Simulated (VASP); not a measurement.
# CoSi2 (Amm2) in VASP: single point with PBEsol

Aim: the single point of CoSi2 with PBEsol.

Everything below comes from runs of VASP 6.6.1. Logs are shortened: lines on timing, memory, paths and dates and some standing lists are left out, and cuts for length are marked.

## 1. The cell of the first run

The structure is orthorhombic, space group Amm2 (No. 38). Conventional cell: a = 5.313 Å, b = 7.513 Å, c = 7.513 Å, α = 90.00°, β = 90.00°, γ = 90.00°. Co (site symmetry mm2) has 8 Si at 2.14 to 2.47 Å within 2.8 Å. Within 3.0 Å of Co (site symmetry mm2) lie 8 Si at 2.30 Å. Within 3.0 Å of Co (site symmetry m) lie 8 Si at 2.30 Å. Si (site symmetry m) has 4 Co at 2.30 to 2.47 Å and 6 Si at 2.66 Å within 3.0 Å. Within 2.8 Å of Si (site symmetry m) lie 4 Co at 2.14 to 2.30 Å and 6 Si at 2.66 Å. Within 3.0 Å of Si (site symmetry 1) lie 4 Co at 2.30 to 2.31 Å and 6 Si at 2.66 Å.

## 2. Single point, PBEsol (atom 1 (Co) moved +0.200 Å towards its neighbour atom 2 (Co) at 3.757 Å)

INCAR reads:

```
PREC     = Accurate       # precision mode
ENCUT    = 520            # plane-wave cutoff, eV
EDIFF    = 1E-6           # SCF threshold, eV
ISMEAR   = 0              # smearing method
SIGMA    = 0.15           # smearing width, eV
LREAL    = F              # projectors in reciprocal space
LASPH    = T              # aspherical terms in the spheres
NELM     = 80             # most SCF steps
ALGO     = Fast           # electronic algorithm
ISIF     = 2              # what is computed and relaxed
LWAVE    = F              # write WAVECAR
LCHARG   = T              # write CHGCAR
GGA      = PS             # functional
LELF     = T              # ELF
LVHAR    = T            
NBANDS   = 46             # bands
```

KPOINTS reads:

```
Automatic mesh
0
Gamma
  10 10 10
```

POSCAR reads:

```
CoSi2
1.0
    5.3125079440      0.0000000000      0.0000000000
    0.0000000000     -5.3125079440      0.0000000000
    0.0000000000      0.0000000000     -5.3125079440
Co Si
4 8
Direct
   -0.0266204508     -0.0266204508      0.0000000000
    0.5000000000      0.5000000000      0.0000000000
    0.5000000000      0.0000000000      0.5000000000
    0.0000000000      0.5000000000      0.5000000000
    0.2500000000      0.2500000000      0.2500000000
    0.7500000000      0.7500000000      0.2500000000
    0.7500000000      0.2500000000      0.7500000000
    0.2500000000      0.7500000000      0.7500000000
    0.7500000000      0.7500000000      0.7500000000
    0.2500000000      0.2500000000      0.7500000000
    0.2500000000      0.7500000000      0.2500000000
    0.7500000000      0.2500000000      0.2500000000
```

Potentials or basis: VASP PAW PBE potentials, release 64 (Co, Si).

Command:

```console
cat potpaw_PBE.64/Co/POTCAR potpaw_PBE.64/Si/POTCAR > POTCAR
mpirun -np 1 vasp_std > vasp.out
```

OUTCAR:

```text
PREC = Accurate
   ENCUT = 520
   EDIFF = 1E-6
   ISMEAR = 0
   LREAL = F
   LASPH = T
   NELM = 80
   ISIF = 2
   GGA = PS

 ion  position               nearest neighbor table
   1  0.973  0.973  0.000-   6 2.14   9 2.14   8 2.31   7 2.31  11 2.31  12 2.31   5 2.47  10 2.47

   2  0.500  0.500  0.000-   5 2.30   6 2.30   7 2.30   8 2.30   9 2.30  10 2.30  11 2.30  12 2.30

   3  0.500  0.000  0.500-   5 2.30   6 2.30   7 2.30   8 2.30   9 2.30  10 2.30  11 2.30  12 2.30

   4  0.000  0.500  0.500-   5 2.30   6 2.30   7 2.30   8 2.30   9 2.30  10 2.30  11 2.30  12 2.30

   5  0.250  0.250  0.250-   2 2.30   3 2.30   4 2.30   1 2.47  10 2.66  11 2.66  12 2.66  10 2.66
                            11 2.66  12 2.66
   6  0.750  0.750  0.250-   1 2.14   2 2.30   3 2.30   4 2.30   9 2.66  11 2.66  12 2.66   9 2.66
                            12 2.66  11 2.66
   7  0.750  0.250  0.750-   2 2.30   3 2.30   4 2.30   1 2.31   9 2.66  10 2.66  12 2.66  12 2.66
                             9 2.66  10 2.66
   8  0.250  0.750  0.750-   2 2.30   3 2.30   4 2.30   1 2.31   9 2.66  10 2.66  11 2.66  11 2.66
                            10 2.66   9 2.66
   9  0.750  0.750  0.750-   1 2.14   2 2.30   3 2.30   4 2.30   6 2.66   7 2.66   8 2.66   6 2.66
                             7 2.66   8 2.66
  10  0.250  0.250  0.750-   2 2.30   3 2.30   4 2.30   1 2.47   5 2.66   7 2.66   8 2.66   5 2.66
                             8 2.66   7 2.66
  11  0.250  0.750  0.250-   2 2.30   3 2.30   4 2.30   1 2.31   5 2.66   6 2.66   8 2.66   8 2.66
                             5 2.66   6 2.66
  12  0.750  0.250  0.250-   2 2.30   3 2.30   4 2.30   1 2.31   5 2.66   6 2.66   7 2.66   7 2.66
                             6 2.66   5 2.66

  LATTYP: Found a simple cubic cell.
 ALAT       =     5.3125079440

  Lattice vectors:

 A1 = (   5.3125079440,   0.0000000000,   0.0000000000)
 A2 = (   0.0000000000,  -5.3125079440,   0.0000000000)
 A3 = (   0.0000000000,   0.0000000000,  -5.3125079440)

Analysis of symmetry for initial positions (statically):
=====================================================================
 Subroutine PRICEL returns:
 Original cell was already a primitive cell.

 Routine SETGRP: Setting up the symmetry group for a
 simple cubic supercell.

 Subroutine GETGRP returns: Found  4 space group operations
 (whereof  4 operations were pure point group operations)
 out of a pool of 48 trial point group operations.

The static configuration has the point symmetry C_2v.

Analysis of symmetry for dynamics (positions and initial velocities):
=====================================================================
 Subroutine PRICEL returns:
 Original cell was already a primitive cell.

 Routine SETGRP: Setting up the symmetry group for a
 simple cubic supercell.

 Subroutine GETGRP returns: Found  4 space group operations
 (whereof  4 operations were pure point group operations)
 out of a pool of 48 trial point group operations.

The dynamic configuration has the point symmetry C_2v.

 Subroutine INISYM returns: Found  4 space group operations
 (whereof  4 operations are pure point group operations),
 and found     1 'primitive' translations

----------------------------------------------------------------------------------------

                                     Primitive cell

  volume of cell :     149.9335

  direct lattice vectors                    reciprocal lattice vectors
     5.312507944  0.000000000  0.000000000     0.188235013  0.000000000  0.000000000
     0.000000000 -5.312507944  0.000000000     0.000000000 -0.188235013  0.000000000
     0.000000000  0.000000000 -5.312507944     0.000000000  0.000000000 -0.188235013

  length of vectors
     5.312507944  5.312507944  5.312507944     0.188235013  0.188235013  0.188235013

  position of ions in fractional coordinates (direct lattice)
     0.973379549  0.973379549  0.000000000
     0.500000000  0.500000000  0.000000000
     0.500000000  0.000000000  0.500000000
     0.000000000  0.500000000  0.500000000
     0.250000000  0.250000000  0.250000000
     0.750000000  0.750000000  0.250000000
     0.750000000  0.250000000  0.750000000
     0.250000000  0.750000000  0.750000000
     0.750000000  0.750000000  0.750000000
     0.250000000  0.250000000  0.750000000
     0.250000000  0.750000000  0.250000000
     0.750000000  0.250000000  0.250000000

  ion indices of the primitive-cell ions
   primitive index   ion index
                 1           1
                 2           2
                 3           3
                 4           4
                 5           5
                 6           6
                 7           7
                 8           8
                 9           9
                10          10
                11          11
                12          12

----------------------------------------------------------------------------------------

 KPOINTS: Automatic mesh

Automatic generation of k-mesh.
 Grid dimensions read from file:
 generate k-points for:   10   10   10

 Generating k-lattice:

  Cartesian coordinates                     Fractional coordinates (reciprocal lattice)
     0.018823501  0.000000000  0.000000000     0.100000000  0.000000000  0.000000000
     0.000000000 -0.018823501  0.000000000     0.000000000  0.100000000  0.000000000
     0.000000000  0.000000000 -0.018823501     0.000000000  0.000000000  0.100000000

  Length of vectors
     0.018823501  0.018823501  0.018823501

  Shift w.r.t. Gamma in fractional coordinates (k-lattice)
     0.000000000  0.000000000  0.000000000

 Subroutine IBZKPT returns following result:
 ===========================================

 Found    186 irreducible k-points:

 Following reciprocal coordinates:
            Coordinates               Weight
  0.000000  0.000000  0.000000      1.000000
  0.100000  0.000000  0.000000      4.000000
  0.000000  0.000000  0.100000      2.000000
  0.200000  0.000000  0.000000      4.000000
  0.000000  0.000000  0.200000      2.000000
  0.300000  0.000000  0.000000      4.000000
[... 16 lines left out ...]
  0.400000  0.100000  0.000000      4.000000
  0.000000  0.400000  0.100000      8.000000
 [... further k-points ...]
   k-points           NKPTS =    186   k-points in BZ     NKDIM =    186   number of bands    NBANDS=     46
   number of dos      NEDOS =    301   number of ions     NIONS =     12
   total plane-waves  NPLWV =  64000
   dimension x,y,z NGX =    40 NGY =   40 NGZ =   40
   dimension x,y,z NGXF=    80 NGYF=   80 NGZF=   80
   ions per type =               4   8
   NGX,Y,Z   is equivalent  to a cutoff of  12.52, 12.52, 12.52 a.u.
   NGXF,Y,Z  is equivalent  to a cutoff of  25.03, 25.03, 25.03 a.u.
 SYSTEM =  unknown system
   PREC   = accura    normal or accurate (medium, high low for compatibility)
   ISTART =      0    job   : 0-new  1-cont  2-samecut
   ICHARG =      2    charge: 1-file 2-atom 10-const
   ISPIN  =      1    spin polarized calculation?
   LNONCOLLINEAR =      F non collinear calculations
   LSORBIT =      F    spin-orbit coupling
   LASPH  =      T    aspherical Exc in radial PAW
   ENCUT  =  520.0 eV  38.22 Ry    6.18 a.u.   9.88  9.88  9.88*2*pi/ulx,y,z
   NELM   =     80;   NELMIN=  2; NELMDL= -5     # of ELM steps
   EDIFF  = 0.1E-05   stopping-criterion for ELM
   LREAL  =      F    real-space projection
   EDIFFG = 0.1E-04   stopping-criterion for IOM
   NSW    =      0    number of steps for IOM
   IBRION =     -1    ionic relax: 0-MD 1-quasi-New 2-CG
   NFREE  =      0    steps in history (QN), initial steepest desc. (CG)
   ISIF   =      2    stress and relaxation
   ISYM   =      2    0-nonsym 1-usesym 2-fastsym
   POTIM  = 0.5000    time-step for ionic-motion
   TEBEG  =    0.0;   TEEND  =   0.0 temperature during run
   PSTRESS=    0.0 pullay stress
   NELECT =      68.0000    total number of electrons
   NUPDOWN=      -1.0000    fix difference up-down
   EMIN   =  10.00;   EMAX   =-10.00  energy-range for DOS
   EFERMI =   0.00;   METHOD = LEGACY
   ISMEAR =     0;   SIGMA  =   0.15  broadening in eV -4-tet -1-fermi 0-gaus
   EFERMI_NEDOS =   21; number of points for ismear=-14 and -15
   IALGO  =     68    algorithm
   IMIX   =      4    mixing-type and parameters
     AMIX     =   0.40;   BMIX     =  1.00
     AMIX_MAG =   1.60;   BMIX_MAG =  1.00
  volume/ion in A,a.u.               =      12.49        84.32
  Fermi-wavevector in a.u.,A,eV,Ry     =   1.257800  2.376897 21.525240  1.582060
  Thomas-Fermi vector in A             =   2.391441
   LORBIT       =      0    0 simple, 1 ext, 2 COOP (PROOUT), +10 PAW based schemes
   GGA     = PS    functional components
   LHFCALC =     F    Hartree Fock is set to
   AEXX    =    0.0000 exact exchange contribution
   IVDW    =     0    specifies the selected vdW correction
   LEPSILON=     F    determine dielectric tensor
   LRPA    =     F    only Hartree local field effects (RPA)
 non-spin polarized calculation
 RMM-DIIS sequential band-by-band and
 Gauss-broadening in eV      SIGMA  =   0.15
  energy-cutoff  :      520.00
  volume of cell :      149.93
 maximum number of plane-waves:      4076
   NGX = 19   NGY = 19   NGZ = 19

 number of electron      67.9999972 magnetization

 Free energy of the ion-electron system (eV)
  ---------------------------------------------------
  ext. energy  EPLUGINS =         0.00000000
  ---------------------------------------------------
  free energy    TOTEN  =       -83.64898079 eV

  energy without entropy =      -83.60408933  energy(sigma->0) =      -83.62653506

 E-fermi :  10.3263     XC(G=0): -11.9662

 val. band max:       10.3239762547   @ k =  -0.4000   0.4000   0.4000
 cond. band min:      10.3272029788   @ k =  -0.3000   0.4000   0.0000
 fundamental gap:      0.0032267241
 Fermi energy:        10.3262986533

 k-point     1 :       0.0000    0.0000    0.0000
  band No.  band energies     occupation
      1      -2.9790      2.00000
      2       1.2052      2.00000
      3       1.2094      2.00000
      4       1.2105      2.00000
      5       2.9632      2.00000
      6       2.9693      2.00000
[... 38 lines left out ...]
     45      13.9096      0.00000
     46      13.9443      0.00000

 k-point     2 :       0.1000    0.0000    0.0000
  band No.  band energies     occupation
      1      -2.9273      2.00000
      2       0.8334      2.00000
      3       1.2474      2.00000
      4       1.2487      2.00000
      5       3.0141      2.00000
      6       3.0281      2.00000
[... 38 lines left out ...]
     45      14.7892      0.00000
     46      14.7955      0.00000

 k-point     3 :       0.0000    0.0000    0.1000
  band No.  band energies     occupation
      1      -2.9273      2.00000
      2       0.8346      2.00000
      3       1.2447      2.00000
      4       1.2500      2.00000
      5       3.0184      2.00000
      6       3.0228      2.00000
[... 1018 lines left out ...]
     45      15.4768      0.00000
     46      15.6415      0.00000

 k-point    24 :       0.0000    0.4000    0.1000
  band No.  band energies     occupation
      1      -2.1093      2.00000
      2      -1.1130      2.00000
      3       1.4933      2.00000
      4       1.8635      2.00000
      5       2.2604      2.00000
      6       2.5792      2.00000
[... 38 lines left out ...]
     45      15.5086      0.00000
     46      15.6176      0.00000

 [... further k-points ...]

------------------------ aborting loop because EDIFF is reached ----------------------------------------

  FORCE on cell =-STRESS in cart. coord.  units (eV):
  Direction    XX          YY          ZZ          XY          YZ          ZX
  --------------------------------------------------------------------------------------
  -------------------------------------------------------------------------------------
  Total        0.9537565      0.9537565      1.2218023     -0.8913090      0.0000000      0.0000000
  in kB       10.1917634     10.1917634     13.0560780     -9.5244546      0.0000000      0.0000000
  external PRESSURE =      11.1465349 kB  Pullay stress =       0.0000000 kB

 VOLUME and BASIS-vectors are now :
 -----------------------------------------------------------------------------
  energy-cutoff  :      520.00
  volume of cell :      149.93
      direct lattice vectors                 reciprocal lattice vectors
     5.312507944  0.000000000  0.000000000     0.188235013  0.000000000  0.000000000
     0.000000000 -5.312507944  0.000000000     0.000000000 -0.188235013  0.000000000
     0.000000000  0.000000000 -5.312507944     0.000000000  0.000000000 -0.188235013

 POSITION                                       TOTAL-FORCE (eV/Angst)
 -----------------------------------------------------------------------------------
      5.17109     -5.17109      0.00000         2.192525     -2.192525     -0.000000
      2.65625     -2.65625      0.00000        -0.206985      0.206985     -0.000000
      2.65625      0.00000     -2.65625        -0.213522     -0.137365     -0.000000
      0.00000     -2.65625     -2.65625         0.137365      0.213522     -0.000000
      1.32813     -1.32813     -1.32813        -0.244997      0.244997      0.187257
      3.98438     -3.98438     -1.32813        -0.626588      0.626588     -0.676595
      3.98438     -1.32813     -3.98438        -0.035700      0.047407     -0.005810
      1.32813     -3.98438     -3.98438        -0.047407      0.035700     -0.005810
      3.98438     -3.98438     -3.98438        -0.626588      0.626588      0.676595
      1.32813     -1.32813     -3.98438        -0.244997      0.244997     -0.187257
      1.32813     -3.98438     -1.32813        -0.047407      0.035700      0.005810
      3.98438     -1.32813     -1.32813        -0.035700      0.047407      0.005810
 -----------------------------------------------------------------------------------
    total drift:                               -0.000019      0.000019      0.000004

  FREE ENERGIE OF THE ION-ELECTRON SYSTEM (eV)
  ---------------------------------------------------
  free  energy   TOTEN  =       -83.6489807881 eV

  energy  without entropy=      -83.6040893283  energy(sigma->0) =      -83.62653506
```

Wall time 33 min (1 thread of Oxide Virtual Turin-like, shared host); peak memory 0.89 GiB.

What came out:

* Free energy: -83.6490 eV
* Pressure: 1.1 GPa
* Largest force: 3.101 eV/Å
* Band gap on the k mesh: zero (bands 34 and 35 overlap by 1.56 eV)

Forces on the atoms (eV/Å):
```
Co   2.193 -2.193  0.000
Co  -0.207  0.207  0.000
Co  -0.214 -0.137  0.000
Co   0.137  0.214  0.000
Si  -0.245  0.245  0.187
Si  -0.627  0.627 -0.677
Si  -0.036  0.047 -0.006
Si  -0.047  0.036 -0.006
Si  -0.627  0.627  0.677
Si  -0.245  0.245 -0.187
Si  -0.047  0.036  0.006
Si  -0.036  0.047  0.006
```

Stress tensor (GPa, compression positive):
```
 1.02 -0.95  0.00
-0.95  1.02  0.00
 0.00  0.00  1.31
```

Levels at points of the mesh, in eV from the Fermi level:
```
           k point  band 31  band 32  band 33  band 34  band 35  band 36  band 37  band 38
(0.00, 0.00, 0.00)    -1.39    -1.38    -1.38     0.99     1.64     1.66     1.74     2.83
(0.50, 0.00, 0.00)    -0.37    -0.37    -0.34    -0.33    -0.30    -0.09     1.39     1.68
(0.00, 0.00, 0.50)    -0.42    -0.33    -0.32    -0.32    -0.23    -0.20     1.50     1.56
(0.50, 0.50, 0.00)    -1.11    -1.10     0.07     0.30     0.35     0.46     2.36     2.52
(0.00, 0.50, 0.50)    -1.12    -1.06     0.16     0.30     0.31     0.44     2.41     2.49
(0.50, 0.50, 0.50)    -0.47    -0.46    -0.42    -0.41    -0.37    -0.33     2.69     2.70
```

Caveat: the cell differs from its parent crystal (atom 1 (Co) moved +0.200 Å towards its neighbour atom 2 (Co) at 3.757 Å); the PAW data sets were made with another functional, which shifts forces and pressure a little.
